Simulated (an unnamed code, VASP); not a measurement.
**TlGa in VASP and in the unnamed code**

```
Tl Ga
1.0
     3.38311    0.00000    0.00000
    -1.69155    2.92986    0.00000
     0.00000    0.00000    5.24071
Tl Ga
1 1
Direct
  0.33333 0.66667 0.50000
  0.00000 0.00000 0.00000
```

Change from the starting cell: species swapped into the YEr type (P-6m2, No. 187).

Alike in both runs: functional PBE; k mesh 18 × 18 × 10; occupations gaussian, width 0.1 eV; no spin polarisation.

The unnamed code relaxed the structure, and its values are those at the end. VASP's run is a single point on that final structure, the one shown.

|  | VASP | unnamed code |
| --- | --- | --- |
| version | VASP 6.6.1 | unnamed code |
| potentials or method | VASP PAW PBE potentials, release 64 (Tl_d, Ga_d) | scalar-relativistic, plane waves, PAW |
| plane-wave cutoff (eV) | 520 | 420 |
| valence electrons in the cell | 26 | 26 |

|  | VASP | unnamed code | unnamed code less VASP |
| --- | --- | --- | --- |
| gap on the k mesh at the Fermi level (eV) | none | none | - |
| pressure (GPa) | 0.0 | 0.0 | +0.01 |

A gap of «none» marks a metal or a gap that the smearing closes. With one functional, cell and mesh, what is left measures potentials, basis and numerics.

Spin-orbit coupling is off throughout.

Cost of the runs:

|  | VASP | unnamed code |
| --- | --- | --- |
| wall time | not given | 83 s |
| run on | 1 core | 1 thread |
| processor | Intel Xeon 8259CL | Intel Xeon Platinum 8488C (Sapphire Rapids) |
| launch command | `mpirun -np 1 vasp_std > vasp.out` | `dft run input.yaml --threads 1 --pin off --max-ram 2560MiB --backend cpu --events-out ev --progress --plain --runs-dir out` |

Each run was timed once on a shared host, so it is rough. The unnamed code's time covers its whole relaxation, of 7 steps. The unnamed code was a development build.
